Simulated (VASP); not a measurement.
## CmGe2: single point with PBEsol

CmGe2:

```
Cm Ge
1.0
     4.38434    0.00000    0.00000
    -2.19217    3.79695    0.00000
     0.00000    0.00000    4.74720
Cm Ge
1 2
Direct
  0.00000 0.00000 0.00000
  0.33333 0.66667 0.50000
  0.66667 0.33333 0.50000
```

```
Program                : VASP 6.6.1
Task                   : single point
Functional             : PBEsol
Potentials or basis    : VASP PAW PBE potentials, release 64 (Cm, Ge_d)
Cutoff                 : 520 eV
k mesh                 : 6 × 6 × 4
Occupations            : gaussian, width 0.05 eV
Spin                   : collinear spin
Starting moments       : [7.0, 0.0, 0.0] μB
Dipole correction      : no
Further INCAR settings : ALGO = Normal; EDIFF = 1e-07; NBANDS = 34
```

- Pressure: -8.9 GPa
- Net moment: 6.89 μB per cell
- Site moments: Cm +6.67; Ge -0.04 μB
- Valence electrons inside the program's atomic spheres: Cm 15.95; Ge 12.31

Stress tensor (GPa, compression positive):
```
 -6.41   0.00   0.00
  0.00  -6.41   0.00
  0.00   0.00 -13.89
```

Levels at points of the mesh, in eV from the Fermi level:
Spin up:
```
           k point  band 24  band 25  band 26  band 27  band 28  band 29  band 30  band 31
(0.00, 0.00, 0.00)    -2.37    -2.37    -1.98    -1.59     1.51     2.13     2.13     2.25
(0.50, 0.00, 0.00)    -2.51    -2.33    -2.17     0.50     0.97     1.60     3.02     3.07
(0.00, 0.00, 0.50)    -2.79    -1.49    -1.49    -0.08    -0.08     0.93     0.93     1.67
(0.50, 0.00, 0.50)    -3.04    -2.74    -2.22    -0.42     1.71     2.98     3.44     3.44
```
Spin down:
| k point | band 16 | band 17 | band 18 | band 19 | band 20 | band 21 | band 22 | band 23 | band 24 | band 25 |
| --- | --- | --- | --- | --- | --- | --- | --- | --- | --- | --- |
| (0.00, 0.00, 0.00) | -3.14 | -2.32 | -2.28 | -2.28 | -0.93 | 0.30 | 0.30 | 0.57 | 0.57 | 0.69 |
| (0.50, 0.00, 0.00) | -8.37 | -3.20 | -2.09 | -1.89 | -0.21 | 0.49 | 0.59 | 0.69 | 0.72 | 0.72 |
| (0.00, 0.00, 0.50) | -5.08 | -2.86 | -2.01 | -2.01 | 0.23 | 0.38 | 0.38 | 0.47 | 0.69 | 0.69 |
| (0.50, 0.00, 0.50) | -7.91 | -3.54 | -2.34 | -2.09 | -0.63 | 0.58 | 0.61 | 0.64 | 0.67 | 0.68 |

It took 10 min on 1 thread of AMD EPYC 7R43 64-Core Processor (Zen 3), on a shared host, peak memory 0.28 GiB.

Caveat: the magnetic or orbital state may not be the lowest; the stress differs along the axes, from -14 to -6 GPa; the PAW data sets were made with another functional, which shifts forces and pressure a little; spin-orbit coupling is left out, which moves the levels of the heavy elements.
